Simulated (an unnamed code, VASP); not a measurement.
**Two plane-wave programs on Si2Mo**

```
Si Mo
1.0
    -1.61896    1.57111    3.91069
     1.61896   -1.57111    3.91069
     1.61896    1.57111   -3.91069
Si Mo
2 1
Direct
  0.33506 0.33506 0.00000
  0.66494 0.66494 0.00000
  0.00000 0.00000 0.00000
```

Change from the starting cell: strain +0.0150 x Voigt [1, -1, 0, 0, 0, 0], atoms carried along.

Alike in both runs: task single point; functional PBEsol; k mesh 20 × 20 × 20; occupations gaussian, width 0.15 eV; no spin polarisation.

|  | VASP | unnamed code |
| --- | --- | --- |
| version | VASP 6.6.1 | unnamed code |
| potentials or method | VASP PAW PBE potentials, release 64 (Si, Mo_sv) | scalar-relativistic, plane waves, PAW |
| plane-wave cutoff (eV) | 520 | 420 |
| valence electrons in the cell | 22 | 22 |

|  | VASP | unnamed code | unnamed code less VASP |
| --- | --- | --- | --- |
| gap on the k mesh at the Fermi level (eV) | none | none | - |
| pressure (GPa) | 0.5 | 0.1 | -0.38 |
| traceless stress, the component that is largest in VASP (GPa) | 4.42 | 4.42 | +0.002 |

VASP's potentials were made for PBE, not for PBEsol. A gap of «none» marks a metal or a gap that the smearing closes.

Cost of the runs:

- unnamed code: 25 s of wall time on 1 thread of an Intel Xeon Platinum 8488C (Sapphire Rapids), started by `dft run input.yaml --threads 1 --pin off --max-ram 2560MiB --backend cpu --events-out ev --progress --plain --runs-dir out`.

Each run was timed once on a host shared with other jobs, which can slow it. A run may also have computed things that aren't shown. The unnamed code was a development build.
